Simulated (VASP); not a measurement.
Set up this calculation in VASP 6.6.1, as the native input.

| Property | Result |
| --- | --- |
| Task | electric field gradients |
| Functional | PBE |
| Dispersion | D3(BJ) |
| Potentials or basis | VASP PAW PBE potentials, release 64 (Cs_sv, Cd, P, O) |
| Cutoff | 520 eV |
| k mesh | 3 × 4 × 3 |
| Occupations | fermi-dirac, width 0.02 eV |
| Spin | no spin polarisation |
| Dipole correction | no |
| Further INCAR settings | LREAL = Auto; ALGO = Normal; EDIFF = 1e-08; NBANDS = 120 |

The structure of CsCdPO4 lies in POSCAR:

```
CsCdPO4
1.0
    9.0589000000      0.0000000000      0.0000000000
    0.0000000000      5.6406000000      0.0000000000
   -0.0403007454      0.0000000000      9.4633141874
Cs Cd P O
4 4 4 16
Direct
    0.1775300000      0.8859900000      0.0141300000
    0.8224700000      0.3859900000      0.9858700000
    0.3226600000      0.9272000000      0.5135700000
    0.6773400000      0.4272000000      0.4864300000
    0.0737400000      0.4384400000      0.3412800000
    0.9262600000      0.9384400000      0.6587200000
    0.5964100000      0.8780200000      0.1632700000
    0.4035900000      0.3780200000      0.8367300000
    0.6014000000      0.8789000000      0.8111000000
    0.3986000000      0.3789000000      0.1889000000
    0.9176000000      0.9023000000      0.3071000000
    0.0824000000      0.4023000000      0.6929000000
    0.9394000000      0.6853000000      0.2102000000
    0.0606000000      0.1853000000      0.7898000000
    0.4213000000      0.1147000000      0.2248000000
    0.5787000000      0.6147000000      0.7752000000
    0.6844000000      0.9028000000      0.9540000000
    0.3156000000      0.4028000000      0.0460000000
    0.4491000000      0.0058000000      0.8159000000
    0.5509000000      0.5058000000      0.1841000000
    0.9911000000      0.1196000000      0.2402000000
    0.0089000000      0.6196000000      0.7598000000
    0.9940000000      0.8322000000      0.4475000000
    0.0060000000      0.3322000000      0.5525000000
    0.7524000000      0.9476000000      0.3328000000
    0.2476000000      0.4476000000      0.6672000000
    0.6948000000      0.9909000000      0.6932000000
    0.3052000000      0.4909000000      0.3068000000
```

These files were run (other wordings do the same):

INCAR

```
SYSTEM = CsCdPO4
  PREC = Accurate
  ENCUT = 520
  EDIFF = 1E-8
  ISMEAR = -1
  SIGMA = 0.02
  LREAL = Auto
  LASPH = .TRUE.
  NELM = 100
  ALGO = Normal
  ISIF = 2
  LWAVE = .FALSE.
  LCHARG = .FALSE.
  GGA = PE
  IVDW = 12
  LEFG = .TRUE.
  NBANDS = 120
  LUSENCCL = .FALSE.
```

KPOINTS

```
regular mesh
0
G
  3 4 3
  0 0 0
```

Potentials or basis: VASP PAW PBE potentials, release 64 (Cs_sv, Cd, P, O).

The run is started by

```bash
$ cat potpaw_PBE.64/Cs_sv/POTCAR potpaw_PBE.64/Cd/POTCAR potpaw_PBE.64/P/POTCAR potpaw_PBE.64/O/POTCAR > POTCAR
$ mpirun -np 1 vasp_std > vasp.out
```

Results of the run:

- Pressure: 3.7 GPa
- Largest force: 0.757 eV/Å
- Band gap on the k mesh: 3.15 eV (least direct gap 3.18 eV)
- Largest electric field gradient by atom: Cs +45.6, +79.7 (each value once); Cd +35.3, +43.5 (each value once); P +4.5, +10.7 (each value once); O +75.9, +90.5, +92.4, +90.9, +87.7, +78.8, +81.8, +88.8 (each value once) V/Å²
- Dispersion energy per atom: -0.179 eV

Caveat: the cell stands under pressure; without QUAD_EFG the Cq values of the log hold for a quadrupole moment of 1 mb, not for the nuclei; spin-orbit coupling is left out, which moves the levels of the heavy elements.

Run time: 2.2 min on 1 × NVIDIA H100 80GB with 1 thread of Intel Xeon 8481C, with other jobs on the host, peak memory 1.6 GiB.
